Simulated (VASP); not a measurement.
# Ru (Fm-3m) in VASP: settings compared

The runs below take Ru through electric field gradients, with PBEsol, PBE.

Program: VASP 6.6.1. These are calculated values, not measurements. Logs are shortened: lines on timing, memory, paths and dates and some standing lists are left out, and cuts for length are marked.

## Step 1: The cell of the first run

It takes space group Fm-3m (No. 225, cubic). Conventional cell: a = 3.811 Å, b = 3.811 Å, c = 3.811 Å, α = 90.00°, β = 90.00°, γ = 90.00°. Ru (site symmetry m-3m) has 12 Ru at 2.69 Å within 3.6 Å.

This isn't the form of Ru at room conditions, which is hcp.

## Step 2: Electric field gradients, PBEsol

INCAR

```
PREC = Accurate
ENCUT = 520
EDIFF = 1E-8
ISMEAR = -1
SIGMA = 0.05
LREAL = False
LASPH = True
NELM = 80
ALGO = Normal
ISIF = 2
LWAVE = False
LCHARG = False
GGA = PS
LEFG = True
NBANDS = 13
```

KPOINTS

```
regular mesh
0
Gamma
  16 16 16
```

POSCAR

```
Ru
1.0
    0.0000000000      1.9054056433      1.9054056433
    1.9054056433      0.0000000000      1.9054056433
    1.9054056433      1.9054056433      0.0000000000
Ru
1
Direct
    0.0000000000      0.0000000000      0.0000000000
```

Potentials or basis: VASP PAW PBE potentials, release 64 (Ru_pv).

Launch:

```sh
cat potpaw_PBE.64/Ru_pv/POTCAR > POTCAR
mpirun -np 1 vasp_std > vasp.out
```

OUTCAR:

```text
PREC = Accurate
   ENCUT = 520
   EDIFF = 1E-8
   ISMEAR = -1
   LREAL = False
   LASPH = True
   NELM = 80
   ISIF = 2
   GGA = PS

 ion  position               nearest neighbor table
   1  0.000  0.000  0.000-

  LATTYP: Found a face centered cubic cell.
 ALAT       =     3.8108112866

  Lattice vectors:

 A1 = (   0.0000000000,   1.9054056433,   1.9054056433)
 A2 = (   1.9054056433,   0.0000000000,   1.9054056433)
 A3 = (   1.9054056433,   1.9054056433,   0.0000000000)

Analysis of symmetry for initial positions (statically):
=====================================================================
 Subroutine PRICEL returns:
 Original cell was already a primitive cell.

 Routine SETGRP: Setting up the symmetry group for a
 face centered cubic supercell.

 Subroutine GETGRP returns: Found 48 space group operations
 (whereof 48 operations were pure point group operations)
 out of a pool of 48 trial point group operations.

The static configuration has the point symmetry O_h .

Analysis of symmetry for dynamics (positions and initial velocities):
=====================================================================
 Subroutine PRICEL returns:
 Original cell was already a primitive cell.

 Routine SETGRP: Setting up the symmetry group for a
 face centered cubic supercell.

 Subroutine GETGRP returns: Found 48 space group operations
 (whereof 48 operations were pure point group operations)
 out of a pool of 48 trial point group operations.

The dynamic configuration has the point symmetry O_h .

 Subroutine INISYM returns: Found 48 space group operations
 (whereof 48 operations are pure point group operations),
 and found     1 'primitive' translations

----------------------------------------------------------------------------------------

                                     Primitive cell

  volume of cell :      13.8354

  direct lattice vectors                    reciprocal lattice vectors
     0.000000000  1.905405643  1.905405643    -0.262411315  0.262411315  0.262411315
     1.905405643  0.000000000  1.905405643     0.262411315 -0.262411315  0.262411315
     1.905405643  1.905405643  0.000000000     0.262411315  0.262411315 -0.262411315

  length of vectors
     2.694650503  2.694650503  2.694650503     0.454509730  0.454509730  0.454509730

  position of ions in fractional coordinates (direct lattice)
     0.000000000  0.000000000  0.000000000

  ion indices of the primitive-cell ions
   primitive index   ion index
                 1           1

----------------------------------------------------------------------------------------

 KPOINTS: regular mesh

Automatic generation of k-mesh.
 Grid dimensions read from file:
 generate k-points for:   16   16   16

 Generating k-lattice:

  Cartesian coordinates                     Fractional coordinates (reciprocal lattice)
    -0.016400707  0.016400707  0.016400707     0.062500000  0.000000000  0.000000000
     0.016400707 -0.016400707  0.016400707     0.000000000  0.062500000  0.000000000
     0.016400707  0.016400707 -0.016400707     0.000000000  0.000000000  0.062500000

  Length of vectors
     0.028406858  0.028406858  0.028406858

  Shift w.r.t. Gamma in fractional coordinates (k-lattice)
     0.000000000  0.000000000  0.000000000

 Subroutine IBZKPT returns following result:
 ===========================================

 Found    145 irreducible k-points:

 Following reciprocal coordinates:
            Coordinates               Weight
  0.000000  0.000000  0.000000      1.000000
  0.062500  0.000000  0.000000      8.000000
  0.125000  0.000000  0.000000      8.000000
  0.187500  0.000000  0.000000      8.000000
  0.250000  0.000000  0.000000      8.000000
  0.312500  0.000000  0.000000      8.000000
[... 16 lines left out ...]
 -0.125000  0.062500  0.000000     24.000000
 -0.062500  0.062500  0.000000     12.000000
 [... further k-points ...]
   k-points           NKPTS =    145   k-points in BZ     NKDIM =    145   number of bands    NBANDS=     13
   number of dos      NEDOS =    301   number of ions     NIONS =      1
   total plane-waves  NPLWV =   8000
   dimension x,y,z NGX =    20 NGY =   20 NGZ =   20
   dimension x,y,z NGXF=    40 NGYF=   40 NGZF=   40
   ions per type =               1
   NGX,Y,Z   is equivalent  to a cutoff of  12.34, 12.34, 12.34 a.u.
   NGXF,Y,Z  is equivalent  to a cutoff of  24.68, 24.68, 24.68 a.u.
 SYSTEM =  unknown system
   PREC   = accura    normal or accurate (medium, high low for compatibility)
   ISTART =      0    job   : 0-new  1-cont  2-samecut
   ICHARG =      2    charge: 1-file 2-atom 10-const
   ISPIN  =      1    spin polarized calculation?
   LNONCOLLINEAR =      F non collinear calculations
   LSORBIT =      F    spin-orbit coupling
   LASPH  =      T    aspherical Exc in radial PAW
   ENCUT  =  520.0 eV  38.22 Ry    6.18 a.u.   5.01  5.01  5.01*2*pi/ulx,y,z
   NELM   =     80;   NELMIN=  2; NELMDL= -5     # of ELM steps
   EDIFF  = 0.1E-07   stopping-criterion for ELM
   LREAL  =      F    real-space projection
   EDIFFG = 0.1E-06   stopping-criterion for IOM
   NSW    =      0    number of steps for IOM
   IBRION =     -1    ionic relax: 0-MD 1-quasi-New 2-CG
   NFREE  =      0    steps in history (QN), initial steepest desc. (CG)
   ISIF   =      2    stress and relaxation
   ISYM   =      2    0-nonsym 1-usesym 2-fastsym
   POTIM  = 0.5000    time-step for ionic-motion
   TEBEG  =    0.0;   TEEND  =   0.0 temperature during run
   PSTRESS=    0.0 pullay stress
   NELECT =      14.0000    total number of electrons
   NUPDOWN=      -1.0000    fix difference up-down
   EMIN   =  10.00;   EMAX   =-10.00  energy-range for DOS
   EFERMI =   0.00;   METHOD = LEGACY
   ISMEAR =    -1;   SIGMA  =   0.05  broadening in eV -4-tet -1-fermi 0-gaus
   EFERMI_NEDOS =   21; number of points for ismear=-14 and -15
   IALGO  =     38    algorithm
   IMIX   =      4    mixing-type and parameters
     AMIX     =   0.40;   BMIX     =  1.00
     AMIX_MAG =   1.60;   BMIX_MAG =  1.00
  volume/ion in A,a.u.               =      13.84        93.37
  Fermi-wavevector in a.u.,A,eV,Ry     =   1.643564  3.105886 36.753472  2.701304
  Thomas-Fermi vector in A             =   2.733677
   LORBIT       =      0    0 simple, 1 ext, 2 COOP (PROOUT), +10 PAW based schemes
   GGA     = PS    functional components
   LHFCALC =     F    Hartree Fock is set to
   AEXX    =    0.0000 exact exchange contribution
   IVDW    =     0    specifies the selected vdW correction
   LEPSILON=     F    determine dielectric tensor
   LRPA    =     F    only Hartree local field effects (RPA)
 non-spin polarized calculation
  energy-cutoff  :      520.00
  volume of cell :       13.84
 maximum number of plane-waves:       388
   NGX =  9   NGY =  9   NGZ =  9

 number of electron      14.0000002 magnetization

 Free energy of the ion-electron system (eV)
  ---------------------------------------------------
  ext. energy  EPLUGINS =         0.00000000
  ---------------------------------------------------
  free energy    TOTEN  =       -10.04018044 eV

  energy without entropy =      -10.03060018  energy(sigma->0) =      -10.03539031

 E-fermi :  12.3076     XC(G=0): -14.1639

 val. band max:       12.2922946023   @ k =   0.5000   0.0625   0.0000
 cond. band min:      12.3091377134   @ k =   0.1875   0.0625   0.0000
 fundamental gap:      0.0168431111
 Fermi energy:        12.3075643270

 k-point     1 :       0.0000    0.0000    0.0000
  band No.  band energies     occupation
      1     -30.1027      2.00000
      2     -30.1027      2.00000
      3     -30.1027      2.00000
      4       4.3997      2.00000
      5       9.7509      2.00000
      6       9.7509      2.00000
      7       9.7509      2.00000
      8      12.1522      1.91441
      9      12.1522      1.91441
     10      22.6845      0.00000
     11      27.3017      0.00000
     12      32.9286      0.00000
     13      32.9286      0.00000

 k-point     2 :       0.0625    0.0000    0.0000
  band No.  band energies     occupation
      1     -30.1430      2.00000
      2     -30.1079      2.00000
      3     -30.1079      2.00000
      4       4.5640      2.00000
      5       9.6655      2.00000
      6       9.8195      2.00000
      7       9.8195      2.00000
      8      12.1084      1.96346
      9      12.1084      1.96346
     10      22.6844      0.00000
     11      27.5749      0.00000
[... 339 lines left out ...]
 k-point    24 :      -0.0625    0.0625    0.0000
  band No.  band energies     occupation
      1     -30.1993      2.00000
      2     -30.1314      2.00000
      3     -30.1098      2.00000
      4       4.8292      2.00000
      5       9.5095      2.00000
      6       9.9139      2.00000
      7       9.9667      2.00000
      8      11.9221      1.99910
      9      12.1748      1.86871
     10      22.6843      0.00000
     11      28.0052      0.00000
     12      31.3660      0.00000
     13      33.1180      0.00000

 [... further k-points ...]

------------------------ aborting loop because EDIFF is reached ----------------------------------------

  FORCE on cell =-STRESS in cart. coord.  units (eV):
  Direction    XX          YY          ZZ          XY          YZ          ZX
  --------------------------------------------------------------------------------------
  -------------------------------------------------------------------------------------
  Total       -0.9137385     -0.9137385     -0.9137385      0.0000000     -0.0000000      0.0000000
  in kB     -105.8132734   -105.8132734   -105.8132734      0.0000000     -0.0000000      0.0000000
  external PRESSURE =    -105.8132734 kB  Pullay stress =       0.0000000 kB

 VOLUME and BASIS-vectors are now :
 -----------------------------------------------------------------------------
  energy-cutoff  :      520.00
  volume of cell :       13.84
      direct lattice vectors                 reciprocal lattice vectors
     0.000000000  1.905405643  1.905405643    -0.262411315  0.262411315  0.262411315
     1.905405643  0.000000000  1.905405643     0.262411315 -0.262411315  0.262411315
     1.905405643  1.905405643  0.000000000     0.262411315  0.262411315 -0.262411315

 POSITION                                       TOTAL-FORCE (eV/Angst)
 -----------------------------------------------------------------------------------
      0.00000      0.00000      0.00000         0.000000      0.000000      0.000000
 -----------------------------------------------------------------------------------
    total drift:                                0.000000      0.000000      0.000000

  FREE ENERGIE OF THE ION-ELECTRON SYSTEM (eV)
  ---------------------------------------------------
  free  energy   TOTEN  =       -10.0401804448 eV

  energy  without entropy=      -10.0306001839  energy(sigma->0) =      -10.03539031

 Electric field gradients (V/A^2)
---------------------------------------------------------------------
 ion       V_xx      V_yy      V_zz      V_xy      V_xz      V_yz
---------------------------------------------------------------------
   1       0.000    -0.000     0.000     0.000     0.000     0.000
---------------------------------------------------------------------

 Electric field gradients after diagonalization (V/A^2)
 (convention: |V_zz| > |V_xx| > |V_yy|)
----------------------------------------------------------------------
 ion       V_xx      V_yy      V_zz     asymmetry (V_yy - V_xx)/ V_zz
----------------------------------------------------------------------
   1      -0.000    -0.000     0.000       0.000
----------------------------------------------------------------------

           NMR quadrupolar parameters

 Cq : quadrupolar parameter    Cq=e*Q*V_zz/h
 eta: asymmetry parameters     (V_yy - V_xx)/ V_zz
 Q  : nuclear electric quadrupole moment in mb (millibarn)
----------------------------------------------------------------------
 ion       Cq(MHz)       eta       Q (mb)
----------------------------------------------------------------------
   1       0.000       0.000       1.000
----------------------------------------------------------------------
```

Run time: 21 s. Hardware: 1 thread of Intel Xeon Platinum 8488C (Sapphire Rapids), shared host; peak memory 0.14 GiB.

Results:

```
Free energy                             : -10.0402 eV
Pressure                                : -10.6 GPa
Band gap on the k mesh                  : zero (bands 7 and 8 overlap by 3.51 eV)
Largest electric field gradient by atom : zero within the noise of the run
```

Levels at points of the mesh, in eV from the Fermi level:
| k point | band 3 | band 4 | band 5 | band 6 | band 7 | band 8 | band 9 | band 10 | band 11 | band 12 |
| --- | --- | --- | --- | --- | --- | --- | --- | --- | --- | --- |
| (0.00, 0.00, 0.00) | -42.41 | -7.91 | -2.56 | -2.56 | -2.56 | -0.16 | -0.16 | 10.38 | 14.99 | 20.62 |
| (0.50, 0.00, 0.00) | -42.55 | -6.01 | -2.67 | -2.67 | 0.92 | 1.67 | 1.67 | 9.77 | 10.39 | 14.59 |
| (0.50, 0.50, 0.00) | -42.78 | -6.28 | -5.81 | 1.63 | 2.17 | 2.17 | 3.51 | 10.37 | 13.24 | 13.24 |

Caveat: the cell stands under tension; the PAW data sets were made with another functional, which shifts forces and pressure a little.

## Step 3: Electric field gradients, PBE

INCAR

```
SYSTEM = Ru
ALGO = Normal
EDIFF = 1E-8
ENCUT = 520
GGA = PE
ISIF = 2
ISMEAR = -1
LASPH = .TRUE.
LCHARG = .FALSE.
LEFG = .TRUE.
LREAL = .FALSE.
LWAVE = .FALSE.
NBANDS = 13
NELM = 100
PREC = Accurate
SIGMA = 0.05
```

KPOINTS

```
k-points
0
G
  16 16 16
  0 0 0
```

POSCAR is that of step 2.

Potentials or basis: VASP PAW PBE potentials, release 64 (Ru_pv).

Launch:

```sh
cat potpaw_PBE.64/Ru_pv/POTCAR > POTCAR
mpirun -np 1 vasp_std > vasp.out
```

OUTCAR:

```text
SYSTEM = Ru
   EDIFF = 1E-8
   ENCUT = 520
   GGA = PE
   ISIF = 2
   ISMEAR = -1
   LASPH = .TRUE.
   LREAL = .FALSE.
   NELM = 100
   PREC = Accurate

 ion  position               nearest neighbor table
   1  0.000  0.000  0.000-

  LATTYP: Found a face centered cubic cell.
 ALAT       =     3.8108112866

  Lattice vectors:

 A1 = (   0.0000000000,   1.9054056433,   1.9054056433)
 A2 = (   1.9054056433,   0.0000000000,   1.9054056433)
 A3 = (   1.9054056433,   1.9054056433,   0.0000000000)

Analysis of symmetry for initial positions (statically):
=====================================================================
 Subroutine PRICEL returns:
 Original cell was already a primitive cell.

 Routine SETGRP: Setting up the symmetry group for a
 face centered cubic supercell.

[... 564 lines left out ...]
  external PRESSURE =      -1.0009627 kB  Pullay stress =       0.0000000 kB

 VOLUME and BASIS-vectors are now :
 -----------------------------------------------------------------------------
  energy-cutoff  :      520.00
  volume of cell :       13.84
      direct lattice vectors                 reciprocal lattice vectors
     0.000000000  1.905405643  1.905405643    -0.262411315  0.262411315  0.262411315
     1.905405643  0.000000000  1.905405643     0.262411315 -0.262411315  0.262411315
     1.905405643  1.905405643  0.000000000     0.262411315  0.262411315 -0.262411315

 POSITION                                       TOTAL-FORCE (eV/Angst)
 -----------------------------------------------------------------------------------
      0.00000      0.00000      0.00000        -0.000000     -0.000000     -0.000000
 -----------------------------------------------------------------------------------
    total drift:                                0.000000     -0.000000      0.000000

  FREE ENERGIE OF THE ION-ELECTRON SYSTEM (eV)
  ---------------------------------------------------
  free  energy   TOTEN  =        -9.1245404037 eV

  energy  without entropy=       -9.1148501532  energy(sigma->0) =       -9.11969528

 Electric field gradients (V/A^2)
---------------------------------------------------------------------
 ion       V_xx      V_yy      V_zz      V_xy      V_xz      V_yz
---------------------------------------------------------------------
   1      -0.000    -0.000     0.000     0.000     0.000     0.000
---------------------------------------------------------------------

 Electric field gradients after diagonalization (V/A^2)
 (convention: |V_zz| > |V_xx| > |V_yy|)
----------------------------------------------------------------------
 ion       V_xx      V_yy      V_zz     asymmetry (V_yy - V_xx)/ V_zz
----------------------------------------------------------------------
   1      -0.000    -0.000     0.000       0.000
----------------------------------------------------------------------

           NMR quadrupolar parameters

 Cq : quadrupolar parameter    Cq=e*Q*V_zz/h
 eta: asymmetry parameters     (V_yy - V_xx)/ V_zz
 Q  : nuclear electric quadrupole moment in mb (millibarn)
----------------------------------------------------------------------
 ion       Cq(MHz)       eta       Q (mb)
----------------------------------------------------------------------
   1       0.000       0.000       1.000
----------------------------------------------------------------------
```

OSZICAR:

```text
N       E                     dE             d eps       ncg     rms          rms(c)
DAV:   1     0.105446079411E+03    0.10545E+03   -0.84583E+03  3786   0.115E+03
DAV:   2    -0.854475386079E+01   -0.11399E+03   -0.10943E+03  4105   0.322E+02
DAV:   3    -0.979457353455E+01   -0.12498E+01   -0.12444E+01  4190   0.373E+01
DAV:   4    -0.979818453446E+01   -0.36110E-02   -0.36109E-02  4215   0.216E+00
DAV:   5    -0.979820868793E+01   -0.24153E-04   -0.24153E-04  4255   0.160E-01    0.120E+01
DAV:   6    -0.917031786273E+01    0.62789E+00   -0.10181E+00  3850   0.133E+01    0.313E+00
DAV:   7    -0.912854381477E+01    0.41774E-01   -0.73044E-02  4155   0.332E+00    0.793E-01
DAV:   8    -0.912454604424E+01    0.39978E-02   -0.38754E-03  3845   0.829E-01    0.163E-01
DAV:   9    -0.912453733745E+01    0.87068E-05   -0.80952E-05  4245   0.124E-01    0.241E-02
DAV:  10    -0.912454028575E+01   -0.29483E-05   -0.31186E-06  3915   0.196E-02    0.384E-03
DAV:  11    -0.912454041532E+01   -0.12957E-06   -0.10365E-07  4265   0.410E-03    0.589E-04
DAV:  12    -0.912454040319E+01    0.12127E-07   -0.20837E-09  2265   0.525E-04    0.444E-05
DAV:  13    -0.912454040375E+01   -0.56002E-09   -0.99486E-11  2010   0.121E-04
   1 F= -.91245404E+01 E0= -.91196953E+01  d E =-.969025E-02
```

Run time: 14 s. Hardware: 1 thread of Intel Xeon Platinum 8488C (Sapphire Rapids), shared host; peak memory 0.14 GiB.

Results:

```
Free energy                             : -9.1245 eV
Pressure                                : -0.1 GPa
Band gap on the k mesh                  : zero (bands 7 and 8 overlap by 3.49 eV)
Largest electric field gradient by atom : zero within the noise of the run
```

Levels at points of the mesh, in eV from the Fermi level:
```
           k point  band 4  band 5  band 6  band 7  band 8  band 9  band 10  band 11
(0.00, 0.00, 0.00)   -7.83   -2.55   -2.55   -2.55   -0.17   -0.17    10.52    15.03
(0.50, 0.00, 0.00)   -5.97   -2.67   -2.67    0.98    1.65    1.65     9.82    10.52
(0.50, 0.50, 0.00)   -6.26   -5.79    1.61    2.15    2.15    3.57    10.52    13.31
```

(Continued in part 2 of 2.)
